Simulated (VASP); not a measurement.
A run of VASP 6.6.1:

Contents of INCAR:

```
SYSTEM = Ge
PREC     = Accurate       ! precision mode
ENCUT    = 520            ! plane-wave cutoff, eV
EDIFF    = 1E-6           ! SCF threshold, eV
ISMEAR   = 0              ! smearing method
SIGMA    = 0.1            ! smearing width, eV
LREAL    = .FALSE.        ! projectors in reciprocal space
LASPH    = .TRUE.         ! aspherical terms in the spheres
NELM     = 80             ! most SCF steps
ALGO     = Normal         ! electronic algorithm
ISIF     = 2              ! what is computed and relaxed
LWAVE    = .FALSE.        ! write WAVECAR
LCHARG   = .FALSE.        ! write CHGCAR
LDIPOL   = .TRUE.       
IDIPOL   = 3            
DIPOL    = 0.5 0.5 0.500
NBANDS   = 21             ! bands
```

Contents of KPOINTS:

```
regular mesh
0
G
  12 12 1
  0 0 0
```

The input POSCAR:

```
Ge
1.0
    4.0220000000      0.0000000000      0.0000000000
   -2.0110000000      3.4831541740      0.0000000000
    0.0000000000      0.0000000000     28.0000000000
Ge
2
Direct
    0.3333333333      0.6666666667      0.5051071429
    0.6666666667      0.3333333333      0.4948928571
```

Potentials or basis: VASP PAW LDA potentials, release 64 (Ge_d).

Launch:

```bash
$ cat potpaw_LDA.64/Ge_d/POTCAR > POTCAR
$ mpirun -np 1 vasp_std > vasp.out
```

Hardware: 1 thread of Intel(R) Xeon(R) Platinum 8375C CPU @ 2.90GHz (Ice Lake), with other jobs on the host.

How long does it take, and how much memory?

It took 3.8 min on 1 thread of Intel(R) Xeon(R) Platinum 8375C CPU @ 2.90GHz (Ice Lake), on a shared host, peak memory 0.4 GiB. Counts: scf iterations 21, k points 19.
